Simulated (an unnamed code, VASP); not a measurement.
# One calculation of Sc4PbF2, two programs

INCAR

```
SYSTEM = Sc4PbF2
PREC = Accurate ; ENCUT = 600
EDIFF = 1E-7 ; ISMEAR = 0
SIGMA = 0.1 ; LREAL = .FALSE.
LASPH = .TRUE. ; NELM = 80
ALGO = Normal ; ISIF = 3
LWAVE = .FALSE. ; LCHARG = .FALSE.
GGA = PE ; IBRION = 2
NSW = 90 ; EDIFFG = -0.04
```

KPOINTS

```
regular mesh
0
G
  6 6 4
  0 0 0
```

POSCAR

```
Sc4PbF2
1.0
    5.5843459800      0.0000000000      0.0000000000
   -2.7921729900      4.8361854800      0.0000000000
    0.0000000000      0.0000000000      5.3067180600
Sc Pb F
4 1 2
Direct
    0.5000000000      0.0000000000      0.0000000000
    0.0000000000      0.5000000000      0.0000000000
    0.5000000000      0.5000000000      0.0000000000
    0.0000000000      0.0000000000      0.5000000000
    0.0000000000      0.0000000000      0.0000000000
    0.3333333300      0.6666666700      0.0000000000
    0.6666666700      0.3333333300      0.0000000000
```

Input for the unnamed code:

```yaml
crystal:
  lattice:
    - [5.58434598, 0.0, 0.0]
    - [-2.79217299, 4.83618548, 0.0]
    - [0.0, 0.0, 5.30671806]
  atoms:
    - { symbol: Sc, position: [0.5, 0.0, 0.0] }
    - { symbol: Sc, position: [0.0, 0.5, 0.0] }
    - { symbol: Sc, position: [0.5, 0.5, 0.0] }
    - { symbol: Sc, position: [0.0, 0.0, 0.5] }
    - { symbol: Pb, position: [0.0, 0.0, 0.0] }
    - { symbol: F, position: [0.33333333, 0.66666667, 0.0] }
    - { symbol: F, position: [0.66666667, 0.33333333, 0.0] }
basis:
  ecutwfc: 420
kpoints:
  mp_grid: { grid: [6, 6, 4] }
hamiltonian:
  xc: pbe
scf:
  occupations: { method: gaussian, width: 0.1 }
  lower_state_search: "off"
output:
  forces: true
  stress: true
  eigenvalues: true
relax:
  adjacent_minimum: "off"
  f_tol: 0.04
  max_steps: 70
  cell: { stress_tol: 0.4 }
```

Alike in both runs: task relaxation of cell and atoms; functional PBE; k mesh 6 × 6 × 4; occupations gaussian, width 0.1 eV; no spin polarisation.

|  | VASP | unnamed code |
| --- | --- | --- |
| version | VASP 6.6.1 | unnamed code |
| potentials or method | VASP PAW PBE potentials, release 64 (Sc_sv, Pb_d, F) | scalar-relativistic, plane waves, PAW |
| plane-wave cutoff (eV) | 600 | 420 |
| valence electrons in the cell | 72 | 72 |

```tsv
	VASP	unnamed code	unnamed code less VASP
gap on the k mesh at the Fermi level, each at its own relaxed structure (eV)	none	none	-
relaxed volume (Å³/atom)	31.75	32.24	+0.488
relaxed length of the cell vector where the two differ most in proportion (Å)	6.879	6.919	+0.0397
```

A gap of «none» marks a metal or a gap that the smearing closes.

Neither program's run includes spin-orbit coupling. Noted on VASP's run: the volume moved by over 15 %.

Run times:

- unnamed code: 84 s of wall time on 1 thread of an AMD EPYC 7B13 (Zen 3), started by `dft run input.yaml --threads 1 --pin off --max-ram 2560MiB --backend cpu --events-out ev --progress --plain --runs-dir out`.

Each time is that of a single run on a shared host, so it is rough. The unnamed code's time covers its whole relaxation, of 10 steps. The unnamed code was a development build. These times show the scale of the cost.
